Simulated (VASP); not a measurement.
# V2Se (I4/mmm) in VASP: notebook

Runs on V2Se. Level: PBE. Tasks: relaxation of cell and atoms, single point.

All numbers are computed with VASP 6.6.1; they aren't measurements. Logs are shortened: lines on timing, memory, paths and dates and some standing lists are left out, and cuts for length are marked.

### Step 1. The cell of the first run

It takes space group I4/mmm (No. 139, tetragonal). Conventional cell: a = 4.055 Å, b = 4.055 Å, c = 6.651 Å, α = 90.00°, β = 90.00°, γ = 90.00°. V (site symmetry 4mm) has 1 V at 1.24 Å within 1.7 Å. Se (site symmetry 4/mmm) has 10 V at 2.71 to 2.93 Å within 3.6 Å.

### Step 2. Relaxation of cell and atoms, PBE

The input, INCAR:

```
SYSTEM = V2Se
PREC     = Accurate       ! precision mode
ENCUT    = 600            ! plane-wave cutoff, eV
EDIFF    = 1E-6           ! SCF threshold, eV
ISMEAR   = 0              ! smearing method
SIGMA    = 0.1            ! smearing width, eV
LREAL    = .False.        ! projectors in reciprocal space
LASPH    = .True.         ! aspherical terms in the spheres
NELM     = 100            ! most SCF steps
ALGO     = Normal         ! electronic algorithm
ISIF     = 3              ! what is computed and relaxed
LWAVE    = .False.        ! write WAVECAR
LCHARG   = .False.        ! write CHGCAR
GGA      = PE             ! functional
IBRION   = 2              ! ionic algorithm
NSW      = 90             ! ionic steps
EDIFFG   = -0.04          ! ionic threshold
```

The input, KPOINTS:

```
Automatic mesh
0
Gamma
  6 6 6
  0 0 0
```

The input, POSCAR:

```
V2Se
1.0
   -2.0276017911      2.0276017911      3.3254754311
    2.0276017911     -2.0276017911      3.3254754311
    2.0276017911      2.0276017911     -3.3254754311
V Se
2 1
Direct
    0.5930000000      0.5930000000      0.0000000000
    0.4070000000      0.4070000000      0.0000000000
    0.0000000000      0.0000000000      0.0000000000
```

Potentials or basis: VASP PAW PBE potentials, release 64 (V_sv, Se).

Started as:

```sh
$ cat potpaw_PBE.64/V_sv/POTCAR potpaw_PBE.64/Se/POTCAR > POTCAR
$ mpirun -np 1 vasp_std > vasp.out
```

OUTCAR:

```text
SYSTEM = V2Se
   PREC = Accurate
   ENCUT = 600
   EDIFF = 1E-6
   ISMEAR = 0
   LREAL = .False.
   LASPH = .True.
   NELM = 100
   ISIF = 3
   GGA = PE
   IBRION = 2
   NSW = 90
   EDIFFG = -0.04

 ion  position               nearest neighbor table
   1  0.593  0.593  0.000-   2 1.24   3 2.71
   2  0.407  0.407  0.000-   1 1.24   3 2.71
   3  0.000  0.000  0.000-   1 2.71   2 2.71

 -----------------------------------------------------------------------------
|                                                                             |
|           W    W    AA    RRRRR   N    N  II  N    N   GGGG   !!!           |
|           W    W   A  A   R    R  NN   N  II  NN   N  G    G  !!!           |
|           W    W  A    A  R    R  N N  N  II  N N  N  G       !!!           |
|           W WW W  AAAAAA  RRRRR   N  N N  II  N  N N  G  GGG   !            |
|           WW  WW  A    A  R   R   N   NN  II  N   NN  G    G                |
|           W    W  A    A  R    R  N    N  II  N    N   GGGG   !!!           |
|                                                                             |
|     The distance between some ions is very small. Please check the          |
|     nearest-neighbor list in the OUTCAR file.                               |
|     I HOPE YOU KNOW WHAT YOU ARE DOING!                                     |
|                                                                             |
 -----------------------------------------------------------------------------

  LATTYP: Found a body centered tetragonal cell.
 ALAT       =     4.0552035822
 C/A-ratio  =     1.6401028277

  Lattice vectors:

 A1 = (  -2.0276017911,   2.0276017911,   3.3254754311)
 A2 = (   2.0276017911,  -2.0276017911,   3.3254754311)
 A3 = (   2.0276017911,   2.0276017911,  -3.3254754311)

Analysis of symmetry for initial positions (statically):
=====================================================================
 Subroutine PRICEL returns:
 Original cell was already a primitive cell.

 Routine SETGRP: Setting up the symmetry group for a
 body centered tetragonal supercell.

 Subroutine GETGRP returns: Found 16 space group operations
 (whereof 16 operations were pure point group operations)
 out of a pool of 16 trial point group operations.

The static configuration has the point symmetry D_4h.

Analysis of symmetry for dynamics (positions and initial velocities):
=====================================================================
 Subroutine PRICEL returns:
 Original cell was already a primitive cell.

 Routine SETGRP: Setting up the symmetry group for a
 body centered tetragonal supercell.

 Subroutine GETGRP returns: Found 16 space group operations
 (whereof 16 operations were pure point group operations)
 out of a pool of 16 trial point group operations.

The dynamic configuration has the point symmetry D_4h.

 Subroutine INISYM returns: Found 16 space group operations
 (whereof 16 operations are pure point group operations),
 and found     1 'primitive' translations

----------------------------------------------------------------------------------------

                                     Primitive cell

  volume of cell :      54.6864

  direct lattice vectors                    reciprocal lattice vectors
    -2.027601791  2.027601791  3.325475431     0.000000000  0.246596744  0.150354441
     2.027601791 -2.027601791  3.325475431     0.246596744  0.000000000  0.150354441
     2.027601791  2.027601791 -3.325475431     0.246596744  0.246596744  0.000000000

  length of vectors
     4.391027771  4.391027771  4.391027771     0.288818996  0.288818996  0.348740460

  position of ions in fractional coordinates (direct lattice)
     0.593000000  0.593000000  0.000000000
     0.407000000  0.407000000  0.000000000
     0.000000000  0.000000000  0.000000000

  ion indices of the primitive-cell ions
   primitive index   ion index
                 1           1
                 2           2
                 3           3

----------------------------------------------------------------------------------------

 KPOINTS: Automatic mesh

Automatic generation of k-mesh.
 Grid dimensions read from file:
 generate k-points for:    6    6    6

 Generating k-lattice:

  Cartesian coordinates                     Fractional coordinates (reciprocal lattice)
     0.000000000  0.041099457  0.025059074     0.166666667  0.000000000  0.000000000
     0.041099457  0.000000000  0.025059074     0.000000000  0.166666667  0.000000000
     0.041099457  0.041099457  0.000000000     0.000000000  0.000000000  0.166666667

  Length of vectors
     0.048136499  0.048136499  0.058123410

  Shift w.r.t. Gamma in fractional coordinates (k-lattice)
     0.000000000  0.000000000  0.000000000

 Subroutine IBZKPT returns following result:
 ===========================================

 Found     30 irreducible k-points:

 Following reciprocal coordinates:
            Coordinates               Weight
  0.000000  0.000000  0.000000      1.000000
  0.166667 -0.000000  0.000000      8.000000
  0.333333  0.000000  0.000000      8.000000
  0.500000  0.000000  0.000000      4.000000
  0.166667  0.166667  0.000000      8.000000
  0.333333  0.166667  0.000000     16.000000
[... 16 lines left out ...]
 -0.333333 -0.333333  0.166667      8.000000
 -0.166667 -0.333333  0.166667      8.000000
 [... further k-points ...]
   k-points           NKPTS =     30   k-points in BZ     NKDIM =     30   number of bands    NBANDS=     20
   number of dos      NEDOS =    301   number of ions     NIONS =      3
   total plane-waves  NPLWV =  46656
   dimension x,y,z NGX =    36 NGY =   36 NGZ =   36
   dimension x,y,z NGXF=    72 NGYF=   72 NGZF=   72
   ions per type =               2   1
   NGX,Y,Z   is equivalent  to a cutoff of  13.63, 13.63, 13.63 a.u.
   NGXF,Y,Z  is equivalent  to a cutoff of  27.26, 27.26, 27.26 a.u.
 SYSTEM =  V2Se
   PREC   = accura    normal or accurate (medium, high low for compatibility)
   ISTART =      0    job   : 0-new  1-cont  2-samecut
   ICHARG =      2    charge: 1-file 2-atom 10-const
   ISPIN  =      1    spin polarized calculation?
   LNONCOLLINEAR =      F non collinear calculations
   LSORBIT =      F    spin-orbit coupling
   LASPH  =      T    aspherical Exc in radial PAW
   ENCUT  =  600.0 eV  44.10 Ry    6.64 a.u.   8.77  8.77  8.77*2*pi/ulx,y,z
   NELM   =    100;   NELMIN=  2; NELMDL= -5     # of ELM steps
   EDIFF  = 0.1E-05   stopping-criterion for ELM
   LREAL  =      F    real-space projection
   EDIFFG = -.4E-01   stopping-criterion for IOM
   NSW    =     90    number of steps for IOM
   IBRION =      2    ionic relax: 0-MD 1-quasi-New 2-CG
   NFREE  =      1    steps in history (QN), initial steepest desc. (CG)
   ISIF   =      3    stress and relaxation
   ISYM   =      2    0-nonsym 1-usesym 2-fastsym
   POTIM  = 0.5000    time-step for ionic-motion
   TEBEG  =    0.0;   TEEND  =   0.0 temperature during run
   PSTRESS=    0.0 pullay stress
   NELECT =      32.0000    total number of electrons
   NUPDOWN=      -1.0000    fix difference up-down
   EMIN   =  10.00;   EMAX   =-10.00  energy-range for DOS
   EFERMI =   0.00;   METHOD = LEGACY
   ISMEAR =     0;   SIGMA  =   0.10  broadening in eV -4-tet -1-fermi 0-gaus
   EFERMI_NEDOS =   21; number of points for ismear=-14 and -15
   IALGO  =     38    algorithm
   IMIX   =      4    mixing-type and parameters
     AMIX     =   0.40;   BMIX     =  1.00
     AMIX_MAG =   1.60;   BMIX_MAG =  1.00
  volume/ion in A,a.u.               =      18.23       123.01
  Fermi-wavevector in a.u.,A,eV,Ry     =   1.369300  2.587601 25.510669  1.874981
  Thomas-Fermi vector in A             =   2.495187
   LORBIT       =      0    0 simple, 1 ext, 2 COOP (PROOUT), +10 PAW based schemes
   GGA     = PE    functional components
   LHFCALC =     F    Hartree Fock is set to
   AEXX    =    0.0000 exact exchange contribution
   IVDW    =     0    specifies the selected vdW correction
   LEPSILON=     F    determine dielectric tensor
   LRPA    =     F    only Hartree local field effects (RPA)
 conjugate gradient relaxation of ions
 non-spin polarized calculation
 Gauss-broadening in eV      SIGMA  =   0.10
  energy-cutoff  :      600.00
  volume of cell :       54.69
 maximum number of plane-waves:      1865
   NGX = 17   NGY = 17   NGZ = 17

--------------------------------------- Ionic step        1  -------------------------------------------

 number of electron      32.0000004 magnetization

 Free energy of the ion-electron system (eV)
  ---------------------------------------------------
  ext. energy  EPLUGINS =         0.00000000
  ---------------------------------------------------
  free energy    TOTEN  =         1.39141481 eV

  energy without entropy =        1.39369469  energy(sigma->0) =        1.39255475

------------------------ aborting loop because EDIFF is reached ----------------------------------------

  FORCE on cell =-STRESS in cart. coord.  units (eV):
  Direction    XX          YY          ZZ          XY          YZ          ZX
  --------------------------------------------------------------------------------------
  -------------------------------------------------------------------------------------
  Total       -0.2452920     -0.2452920    170.2107786      0.0000000     -0.0000000      0.0000000
  in kB       -7.1864593     -7.1864593   4986.7612198      0.0000000     -0.0000000      0.0000000
  external PRESSURE =    1657.4627670 kB  Pullay stress =       0.0000000 kB
[... 599 lines left out ...]
 VOLUME and BASIS-vectors are now :
 -----------------------------------------------------------------------------
  energy-cutoff  :      600.00
  volume of cell :      202.76
      direct lattice vectors                 reciprocal lattice vectors
    -2.019603889  2.019603889 12.427766940     0.000000000  0.247573300  0.040232489
     2.019603889 -2.019603889 12.427766940     0.247573300  0.000000000  0.040232489
     2.019603889  2.019603889-12.427766940     0.247573300  0.247573300  0.000000000

 POSITION                                       TOTAL-FORCE (eV/Angst)
 -----------------------------------------------------------------------------------
      0.00000      0.00000     14.65459         0.000000      0.000000      0.403530
      0.00000      0.00000     10.20094         0.000000      0.000000     -0.403530
      2.01960      2.01960     12.42777        -0.000000     -0.000000      0.000000
 -----------------------------------------------------------------------------------
    total drift:                                0.000000     -0.000000      0.000000

  FREE ENERGIE OF THE ION-ELECTRON SYSTEM (eV)
  ---------------------------------------------------
  free  energy   TOTEN  =       179.4887246214 eV
[... 1705 lines left out ...]
      6     -28.0936      2.00000
[... 12 lines left out ...]
     19      10.9451      0.00000
     20      11.5804      0.00000

 [... further k-points ...]

[... ionic steps 4 to 34 ...]

--------------------------------------- Ionic step       35  -------------------------------------------

 number of electron      32.0000000 magnetization

------------------------ aborting loop because EDIFF is reached ----------------------------------------

  FORCE on cell =-STRESS in cart. coord.  units (eV):
  Direction    XX          YY          ZZ          XY          YZ          ZX
  --------------------------------------------------------------------------------------
  -------------------------------------------------------------------------------------
  Total       -0.0190648     -0.0190648     -0.1329778      0.0000000      0.0000000      0.0000000
  in kB       -0.7162405     -0.7162405     -4.9958135      0.0000000      0.0000000      0.0000000
  external PRESSURE =      -2.1427648 kB  Pullay stress =       0.0000000 kB
[... 59 lines left out ...]
  energy  without entropy=      -21.8095079137  energy(sigma->0) =      -21.81684429

--------------------------------------- Ionic step       37  -------------------------------------------

 number of electron      32.0000000 magnetization

 Free energy of the ion-electron system (eV)
  ---------------------------------------------------
  ext. energy  EPLUGINS =         0.00000000
  ---------------------------------------------------
  free energy    TOTEN  =       -21.82424775 eV

  energy without entropy =      -21.80968692  energy(sigma->0) =      -21.81696734

 E-fermi :  10.3668     XC(G=0): -12.4758

 val. band max:       10.3643806289   @ k =  -0.3333   0.3333   0.0000
 cond. band min:      10.3675287254   @ k =  -0.1667  -0.3333   0.1667
 fundamental gap:      0.0031480965
 Fermi energy:        10.3667698253

 k-point     1 :       0.0000    0.0000    0.0000
  band No.  band energies     occupation
      1     -53.9609      2.00000
      2     -53.7786      2.00000
      3     -27.9152      2.00000
      4     -27.9152      2.00000
      5     -27.8963      2.00000
      6     -27.5867      2.00000
[... 573 lines left out ...]
  FREE ENERGIE OF THE ION-ELECTRON SYSTEM (eV)
  ---------------------------------------------------
  free  energy   TOTEN  =       -21.8242477521 eV

  energy  without entropy=      -21.8096869209  energy(sigma->0) =      -21.81696734

 reached required accuracy - stopping structural energy minimisation
```

Run time: 8.1 min. Hardware: 1 thread of Intel Xeon 6975P-C (Granite Rapids), shared host; peak memory 0.24 GiB.

Results:

```yaml
Free_energy: -21.8242 eV
Relaxed_volume: 14.17 Å³/atom
Relaxed_cell: a = 4.643 Å, b = 4.643 Å, c = 4.643 Å, α = 139.09°, β = 139.09°, γ = 59.23°
Space_group_after_relaxing_to_0.1_Å: I4/mmm (No. 139)
Pressure_after_relaxing: 0.3 GPa
Largest_force_after_relaxing: 0.004 eV/Å
Band_gap_on_the_k_mesh: zero (bands 16 and 17 overlap by 1.45 eV)
```

Forces in eV/Å, atoms in the order of the input:
```
V    0.000  0.000  0.004
V    0.000  0.000 -0.004
Se   0.000  0.000  0.000
```

Final structure:
```
V Se
1.0
    -1.62249    1.62249    4.03637
     1.62249   -1.62249    4.03637
     1.62249    1.62249   -4.03637
V Se
2 1
Direct
  0.32632 0.32632 0.00000
  0.67368 0.67368 0.00000
  0.00000 0.00000 0.00000
```

Levels at points of the mesh, in eV from the Fermi level:
```
           k point  band 14  band 15  band 16  band 17  band 18  band 19
(0.00, 0.00, 0.00)    -2.41    -0.67    -0.18     0.28     0.28     0.84
(0.50, 0.00, 0.00)    -1.66    -1.48     0.56     1.01     1.04     1.27
(0.50, 0.50, 0.00)    -1.37    -1.22    -0.06     0.11     1.14     1.47
(0.50, 0.50, 0.50)    -2.34    -0.50     0.19     0.19     0.88     0.94
```

Caveat: the volume moved by over 15 % at a fixed basis, so the end points are rough; the run has no spin polarisation. With open d or f shells a metallic result of PBE can be an artefact of self-interaction; +U or a hybrid may open a gap.

### Step 3. Single point, PBE, collinear spin, ferromagnetic start

The input, INCAR:

```
SYSTEM = V2Se
ALGO = Normal
EDIFF = 1E-6
ENCUT = 520
GGA = PE
ISIF = 2
ISMEAR = 0
ISPIN = 2
LASPH = .TRUE.
LCHARG = .FALSE.
LMAXMIX = 4
LORBIT = 11
LREAL = .FALSE.
LWAVE = .FALSE.
MAGMOM = 2 2 0
NBANDS = 27
NELM = 150
PREC = Accurate
SIGMA = 0.1
```

The input, KPOINTS:

```
k-points
0
G
  6 6 6
  0 0 0
```

POSCAR is that of step 2.

Potentials or basis: VASP PAW PBE potentials, release 64 (V_sv, Se).

Started as:

```sh
$ cat potpaw_PBE.64/V_sv/POTCAR potpaw_PBE.64/Se/POTCAR > POTCAR
$ mpirun -np 1 vasp_std > vasp.out
```

Wall time 44 s (1 thread of Intel Xeon 6975P-C (Granite Rapids), shared host); peak memory 0.27 GiB.

It converged, with:

- Free energy: 1.4004 eV
- Pressure: 165.7 GPa
- Largest force: 137.446 eV/Å
- Band gap on the k mesh: zero (filled and empty bands overlap)
- Net moment: 0.00 μB per cell
- Valence electrons inside the program's atomic spheres: V 14.09; Se 3.82

Forces in eV/Å, atoms in the order of the input:
```
V      0.000    0.000  137.446
V      0.000    0.000 -137.446
Se     0.000    0.000    0.000
```

Stress tensor (GPa, compression positive):
```
 -0.78   0.00   0.00
  0.00  -0.78   0.00
  0.00   0.00 498.71
```

Levels at points of the mesh, in eV from the Fermi level:
Spin up:
```tsv
k point	band 12	band 13	band 14	band 15	band 16	band 17	band 18	band 19	band 20	band 21
(0.00, 0.00, 0.00)	-3.36	-2.16	-2.08	-2.08	-1.95	-1.90	0.75	2.88	3.09	3.09
(0.50, 0.00, 0.00)	-4.41	-3.50	-3.28	-1.25	1.18	1.26	1.76	3.59	4.30	4.71
(0.50, 0.50, 0.00)	-3.87	-3.31	-2.60	-1.62	-1.06	-0.83	0.50	2.92	4.24	4.80
(0.50, 0.50, 0.50)	-3.98	-2.92	-2.77	-2.77	-1.52	-0.77	3.36	3.72	4.01	4.65
```
Spin down:
```
           k point  band 12  band 13  band 14  band 15  band 16  band 17  band 18  band 19  band 20  band 21
(0.00, 0.00, 0.00)    -3.36    -2.16    -2.08    -2.08    -1.95    -1.90     0.75     2.88     3.09     3.09
(0.50, 0.00, 0.00)    -4.41    -3.50    -3.28    -1.25     1.18     1.26     1.76     3.59     4.30     4.71
(0.50, 0.50, 0.00)    -3.87    -3.31    -2.60    -1.62    -1.06    -0.83     0.50     2.92     4.24     4.80
(0.50, 0.50, 0.50)    -3.98    -2.92    -2.77    -2.77    -1.52    -0.77     3.36     3.72     4.01     4.65
```

Caveat: atoms lie so close that the PAW spheres overlap strongly, which falsifies energies and pressures; the stress differs along the axes, from -1 to 499 GPa; the moments typed at the start vanished in this run; forces of over 1 eV/Å act on the atoms, so gaps and moduli don't describe the material at rest. With open d or f shells a metallic result of PBE can be an artefact of self-interaction; +U or a hybrid may open a gap.

[end of part 1 of 2]

The gap in the log of VASP goes by the Fermi energy; the results here count the filled bands.